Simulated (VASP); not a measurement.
Wanted: the native input for a VASP 6.6.1 run.

| Item | Value |
| --- | --- |
| Task | relaxation of cell and atoms |
| Functional | PBE |
| Potentials or basis | VASP PAW PBE potentials, release 64 (Cd, S) |
| Cutoff | 500 eV |
| k mesh | 5 × 5 × 4 |
| Occupations | gaussian, width 0.2 eV |
| Spin | no spin polarisation |
| Dipole correction | no |
| Further INCAR settings | ALGO = Normal; EDIFF = 1e-07; IBRION = 2; EDIFFG = -0.08; NSW = 36; ISIF = 3 |

The structure of Cd2S lies in POSCAR:

```
Cd2S
1.0
    3.8832718100      0.0000000000      0.0000000000
    0.0000000000      3.8832718100      0.0000000000
    0.0000000000      0.0000000000      5.0318616100
Cd S
2 1
Direct
    0.5000000000      0.5000000000      0.5000000000
    0.5000000000      0.5000000000      0.0000000000
    0.0000000000      0.0000000000      0.0000000000
```

The cell was generated, and may not be a known phase.

These files were run (other wordings do the same):

INCAR

```
SYSTEM = Cd2S
ALGO     = Normal         ! electronic algorithm
EDIFF    = 1E-7           ! SCF threshold, eV
EDIFFG   = -0.08          ! ionic threshold
ENCUT    = 500            ! plane-wave cutoff, eV
GGA      = PE             ! functional
GGA_COMPAT= .FALSE.      
IBRION   = 2              ! ionic algorithm
ISIF     = 3              ! what is computed and relaxed
ISMEAR   = 0              ! smearing method
LASPH    = .TRUE.         ! aspherical terms in the spheres
LCHARG   = .FALSE.        ! write CHGCAR
LREAL    = .FALSE.        ! projectors in reciprocal space
LWAVE    = .FALSE.        ! write WAVECAR
NELM     = 120            ! most SCF steps
NELMIN   = 4            
NSW      = 36             ! ionic steps
PREC     = Accurate       ! precision mode
SIGMA    = 0.2            ! smearing width, eV
```

KPOINTS

```
k-points
0
G
  5 5 4
  0 0 0
```

Potentials or basis: VASP PAW PBE potentials, release 64 (Cd, S).

Run with:

```bash
$ cat potpaw_PBE.64/Cd/POTCAR potpaw_PBE.64/S/POTCAR > POTCAR
$ mpirun -np 1 vasp_std > vasp.out
```

Results of the run:

| Item | Value |
| --- | --- |
| Relaxed volume | 28.24 Å³/atom |
| Relaxed cell | a = 3.731 Å, b = 3.731 Å, c = 6.085 Å, α = 90.00°, β = 90.00°, γ = 90.00° |
| Space group after relaxing (to 0.1 Å) | P4/mmm (No. 123) |
| Energy gained by relaxing | 240.5 meV/atom |
| Ionic steps | 5 |
| Pressure after relaxing | 0.1 GPa |
| Band gap on the k mesh | zero (bands 15 and 16 overlap by 0.30 eV) |

Caveat: semilocal functionals underestimate gaps, and a narrow one can read as zero; a cell axis changed by over 15 % at a fixed basis, so the end point is rough.

Wall time 81 s on 1 thread of Intel Xeon 8481C, on a shared host, peak memory 0.19 GiB.
